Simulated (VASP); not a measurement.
# ScAl19 in VASP: single point with PBE+D3(BJ)

Aim: the single point of ScAl19 with PBE+D3(BJ).

Everything below comes from runs of VASP 6.6.1. Logs are shortened: lines on timing, memory, paths and dates and some standing lists are left out, and cuts for length are marked.

**1. The cell of the first run**

The cell holds a slab with vacuum, 20 atoms: a = 5.715 Å, b = 5.715 Å, c = 21.332 Å, α = 90.00°, β = 90.00°, γ = 120.00°.

**2. Single point, PBE+D3(BJ)**

The input, INCAR:

```
PREC = Accurate ; ENCUT = 400
EDIFF = 1E-6 ; ISMEAR = 1
SIGMA = 0.1 ; LREAL = False
LASPH = True ; NELM = 120
ALGO = Normal ; ISIF = 2
LWAVE = False ; LCHARG = True
LDIPOL = True ; IDIPOL = 3
DIPOL = 0.5 0.5 0.500 ; GGA = PE
IVDW = 12 ; LELF = True
LVHAR = True ; LVACPOTAV = True
NBANDS = 50 ; GGA_COMPAT = False
NELMDL = -8
```

The input, KPOINTS:

```
regular mesh
0
Gamma
  9 9 1
```

The input, POSCAR:

```
ScAl19
1.0
    5.7145624455      0.0000000290      0.0000000000
   -2.8572812479      4.9489562348      0.0000000000
    0.0000000000      0.0000000000     21.3318491085
Al Sc
19 1
Direct
    0.0000000000      0.0000000000      0.2789409057
    0.0006541358      0.5003270679      0.2784879079
    0.4996729321      0.9993458642      0.2784879079
    0.4996729321      0.5003270679      0.2784879079
    0.3342610467      0.1671305234      0.3898354340
    0.3333333333      0.6666666667      0.3902035318
    0.8328694766      0.1671305234      0.3898354340
    0.8328694766      0.6657389533      0.3898354340
    0.6666666667      0.3333333333      0.4994404521
    0.6683613536      0.8341806768      0.4989561224
    0.1658193232      0.3316386464      0.4989561224
    0.1658193232      0.8341806768      0.4989561224
   -0.0029975418      0.4985012291      0.6085998786
    0.0000000000      0.0000000000      0.6113922928
    0.5014987709      0.4985012291      0.6085998786
    0.5014987709      0.0029975418      0.6085998786
    0.3323452810      0.1661726405      0.7235225533
    0.8338273595      0.6676547190      0.7235225533
    0.8338273595      0.1661726405      0.7235225533
    0.3333333333      0.6666666667      0.7217982804
```

Potentials or basis: VASP PAW PBE potentials, release 64 (Al, Sc_sv).

Started as:

```sh
cat potpaw_PBE.64/Al/POTCAR potpaw_PBE.64/Sc_sv/POTCAR > POTCAR
mpirun -np 1 vasp_std > vasp.out
```

OUTCAR:

```text
PREC = Accurate
   ENCUT = 400
   EDIFF = 1E-6
   ISMEAR = 1
   LREAL = False
   LASPH = True
   NELM = 120
   ISIF = 2
   GGA = PE
   IVDW = 12
   NELMDL = -8
 IVDW          = 12

 ion  position               nearest neighbor table
   1  0.000  0.000  0.279-   4 2.86   4 2.86   3 2.86   3 2.86   2 2.86   2 2.86   5 2.89   8 2.89
                             7 2.89
   2  0.001  0.500  0.278-   3 2.85   4 2.85   1 2.86   1 2.86   3 2.86   4 2.86   7 2.89   8 2.89
                             6 2.90
   3  0.500  0.999  0.278-   2 2.85   4 2.85   1 2.86   1 2.86   2 2.86   4 2.86   7 2.89   5 2.89
                             6 2.90
   4  0.500  0.500  0.278-   2 2.85   3 2.85   1 2.86   1 2.86   2 2.86   3 2.86   8 2.89   5 2.89
                             6 2.90
   5  0.334  0.167  0.390-   8 2.85   7 2.85  11 2.85  12 2.85   6 2.86   6 2.86   9 2.86   8 2.87
                             7 2.87   1 2.89   4 2.89   3 2.89
   6  0.333  0.667  0.390-  12 2.85  10 2.85  11 2.85   7 2.86   7 2.86   8 2.86   8 2.86   5 2.86
                             5 2.86   2 2.90   3 2.90   4 2.90
   7  0.833  0.167  0.390-   5 2.85   8 2.85  11 2.85  10 2.85   6 2.86   6 2.86   9 2.86   5 2.87
                             8 2.87   1 2.89   3 2.89   2 2.89
   8  0.833  0.666  0.390-   5 2.85   7 2.85  10 2.85  12 2.85   6 2.86   6 2.86   9 2.86   5 2.87
                             7 2.87   1 2.89   4 2.89   2 2.89
   9  0.667  0.333  0.499-  13 2.85  16 2.85  15 2.85  11 2.86  10 2.86  12 2.86  12 2.86  11 2.86
[... 9 lines left out ...]
  14  0.000  0.000  0.611-  15 2.86  15 2.86  16 2.86  16 2.86  13 2.86  13 2.86  17 2.90  18 2.90
                            19 2.90  10 2.91  11 2.91  12 2.91
  15  0.501  0.499  0.609-  13 2.83  16 2.83   9 2.85  14 2.86  14 2.86  11 2.87  10 2.87  13 2.88
                            16 2.88  20 2.93  18 2.95  17 2.95
  16  0.501  0.003  0.609-  13 2.83  15 2.83   9 2.85  14 2.86  14 2.86  12 2.87  10 2.87  13 2.88
                            15 2.88  20 2.93  19 2.95  17 2.95
  17  0.332  0.166  0.724-  18 2.85  19 2.85  20 2.86  20 2.86  18 2.87  19 2.87  14 2.90  15 2.95
                            16 2.95
  18  0.834  0.668  0.724-  17 2.85  19 2.85  20 2.86  20 2.86  17 2.87  19 2.87  14 2.90  15 2.95
                            13 2.95
  19  0.834  0.166  0.724-  17 2.85  18 2.85  20 2.86  20 2.86  17 2.87  18 2.87  14 2.90  16 2.95
                            13 2.95
  20  0.333  0.667  0.722-  18 2.86  17 2.86  19 2.86  19 2.86  18 2.86  17 2.86  13 2.93  16 2.93
                            15 2.93

  LATTYP: Found a hexagonal cell.
 ALAT       =     5.7145624455
 C/A-ratio  =     3.7328928176

  Lattice vectors:

 A1 = (   5.7145624455,   0.0000000290,   0.0000000000)
 A2 = (  -2.8572812479,   4.9489562348,   0.0000000000)
 A3 = (   0.0000000000,   0.0000000000,  21.3318491085)

Analysis of symmetry for initial positions (statically):
=====================================================================
 Subroutine PRICEL returns:
 Original cell was already a primitive cell.

 Routine SETGRP: Setting up the symmetry group for a
 hexagonal supercell.

 Subroutine GETGRP returns: Found  6 space group operations
[... 162 lines left out ...]
  Fermi-wavevector in a.u.,A,eV,Ry     =   0.790805  1.494405  8.508711  0.625373
  Thomas-Fermi vector in A             =   1.896220
   LORBIT       =      0    0 simple, 1 ext, 2 COOP (PROOUT), +10 PAW based schemes
   GGA     = PE    functional components
   LHFCALC =     F    Hartree Fock is set to
   AEXX    =    0.0000 exact exchange contribution
   IVDW    =    12    specifies the selected vdW correction
   LEPSILON=     F    determine dielectric tensor
   LRPA    =     F    only Hartree local field effects (RPA)
 non-spin polarized calculation
 Methfessel and Paxton  Order N= 1 SIGMA  =   0.10
  energy-cutoff  :      400.00
  volume of cell :      603.29
 maximum number of plane-waves:     11025
 NGX is ok and might be reduce to    40

 dipolmoment           0.000000      0.000000      0.002562 electrons x Angstroem

 number of electron      68.0000005 magnetization

 dipolmoment           0.000000      0.000000     -0.025562 electrons x Angstroem

 Free energy of the ion-electron system (eV)
  ---------------------------------------------------
  ext. energy  EPLUGINS =         0.00000000
  ---------------------------------------------------
  free energy    TOTEN  =       -75.57367345 eV

  energy without entropy =      -75.57967953  energy(sigma->0) =      -75.57567548

 E-fermi :   2.5746     XC(G=0):  -6.5269

 val. band max:        2.5125218844   @ k =   0.4444   0.1111   0.0000
 cond. band min:       2.5951878079   @ k =   0.3333   0.2222   0.0000
 fundamental gap:      0.0826659234
 Fermi energy:         2.5745760894

 k-point     1 :       0.0000    0.0000    0.0000
  band No.  band energies     occupation
      1     -46.7679      2.00000
      2     -25.6139      2.00000
      3     -25.3672      2.00000
      4     -25.3672      2.00000
      5      -8.2235      2.00000
      6      -7.3691      2.00000
[... 577 lines left out ...]
     45       5.1875      0.00000
     46       5.3311      0.00000
 [bands above 46 left out]

------------------------ aborting loop because EDIFF is reached ----------------------------------------

 Edisp (eV)   -5.49217

 E8    (eV) :    -2.5278

  FORCE on cell =-STRESS in cart. coord.  units (eV):
  Direction    XX          YY          ZZ          XY          YZ          ZX
  --------------------------------------------------------------------------------------
  -------------------------------------------------------------------------------------
  Total      -9.49851    -9.49851    -4.44260     0.00000    -0.00000     0.00000
  in kB     -25.22558   -25.22558   -11.79838     0.00000    -0.00000     0.00000
  external pressure =      -20.75 kB  Pullay stress =        0.00 kB

 VOLUME and BASIS-vectors are now :
 -----------------------------------------------------------------------------
  energy-cutoff  :      400.00
  volume of cell :      603.29
      direct lattice vectors                 reciprocal lattice vectors
     5.714562446  0.000000029  0.000000000     0.174991525  0.101031405  0.000000000
    -2.857281248  4.948956235  0.000000000    -0.000000001  0.202062809  0.000000000
     0.000000000  0.000000000 21.331849108     0.000000000  0.000000000  0.046878261

 POSITION                                       TOTAL-FORCE (eV/Angst)
 -----------------------------------------------------------------------------------
      0.00000      0.00000      5.95033         0.000000     -0.000000      0.088917
     -1.42584      2.47610      5.94066         0.000225      0.000130      0.088787
     -0.00000      4.94572      5.94066         0.000000     -0.000260      0.088787
      1.42584      2.47610      5.94066        -0.000225      0.000130      0.088787
      1.43262      0.82712      8.31591         0.000753      0.000435      0.044384
     -0.00000      3.29930      8.32376         0.000000     -0.000000      0.046164
[... 12 lines left out ...]
      4.29016      0.82238     15.43407        -0.000575      0.000332     -0.085612
     -0.00000      3.29930     15.39729         0.000000     -0.000000     -0.108144
 -----------------------------------------------------------------------------------
    total drift:                               -0.000000     -0.000001     -0.000541

  FREE ENERGIE OF THE ION-ELECTRON SYSTEM (eV)
  ---------------------------------------------------
  free  energy   TOTEN  =       -81.0658391120 eV

  energy  without entropy=      -81.0718451933  energy(sigma->0) =      -81.06784114

 vacuum level on the upper side and lower side of the slab         6.509         6.673
```

OSZICAR:

```text
N       E                     dE             d eps       ncg     rms          rms(c)
DAV:   1     0.211186927664E+03    0.21119E+03   -0.21530E+04  1376   0.856E+02
DAV:   2    -0.608235334951E+02   -0.27201E+03   -0.25695E+03  1416   0.185E+02
DAV:   3    -0.784637541242E+02   -0.17640E+02   -0.16769E+02  1800   0.524E+01
[... 18 lines left out ...]
DAV:  22    -0.755735723065E+02   -0.75138E-03   -0.57232E-05  1416   0.235E-02    0.105E-02
DAV:  23    -0.755736151337E+02   -0.42827E-04   -0.74400E-06  1592   0.126E-02    0.611E-03
DAV:  24    -0.755736569777E+02   -0.41844E-04   -0.44087E-06  1166   0.700E-03    0.285E-03
DAV:  25    -0.755736716219E+02   -0.14644E-04   -0.29208E-06  1080   0.553E-03    0.102E-03
DAV:  26    -0.755736731826E+02   -0.15607E-05   -0.49636E-07  1040   0.343E-03    0.686E-04
DAV:  27    -0.755736734511E+02   -0.26845E-06   -0.20938E-07   848   0.299E-03
   1 F= -.81065839E+02 E0= -.81067841E+02  d E =0.600608E-02
```

stdout:

```text
POSCAR found type information on POSCAR AlSc
 POSCAR found :  2 types and      20 ions
 scaLAPACK will be used
 -----------------------------------------------------------------------------
[... 26 lines left out ...]
|     Did not find any points to average over, which means that no vacuum     |
|     field-free region was found. Please increase the size of  your cell     |
|     in the dimension of the dipole correction to obtain accurate            |
|     workfunction values.                                                    |
|                                                                             |
 -----------------------------------------------------------------------------
```

Run time: 22 min. Hardware: 1 thread of Intel Xeon 8259CL, shared host; peak memory 0.62 GiB.

Results:

| Quantity | Value |
| --- | --- |
| Free energy | -81.0658 eV |
| Largest force | 0.108 eV/Å |
| Band gap on the k mesh | zero (bands 34 and 35 overlap by 1.00 eV) |
| Dispersion energy per atom | -0.275 eV |

Forces on the atoms (eV/Å):
```
Al   0.000  0.000  0.089
Al   0.000  0.000  0.089
Al   0.000  0.000  0.089
Al   0.000  0.000  0.089
Al   0.001  0.000  0.044
Al   0.000  0.000  0.046
Al  -0.001  0.000  0.044
Al   0.000 -0.001  0.044
Al   0.000  0.000  0.003
Al   0.001  0.000  0.001
Al   0.000 -0.001  0.001
Al  -0.001  0.000  0.001
Al  -0.004 -0.002 -0.046
Al   0.000  0.000 -0.037
Al   0.004 -0.002 -0.046
Al   0.000  0.005 -0.046
Al   0.001  0.000 -0.086
Al   0.000 -0.001 -0.086
Al  -0.001  0.000 -0.086
Sc   0.000  0.000 -0.108
```

Levels at points of the mesh, in eV from the Fermi level:
```
           k point  band 31  band 32  band 33  band 34  band 35  band 36  band 37  band 38
(0.00, 0.00, 0.00)    -1.72    -1.33    -1.33    -1.11    -0.40     0.03     0.03     0.16
```

The gap in the log of VASP goes by the Fermi energy; the results here count the filled bands.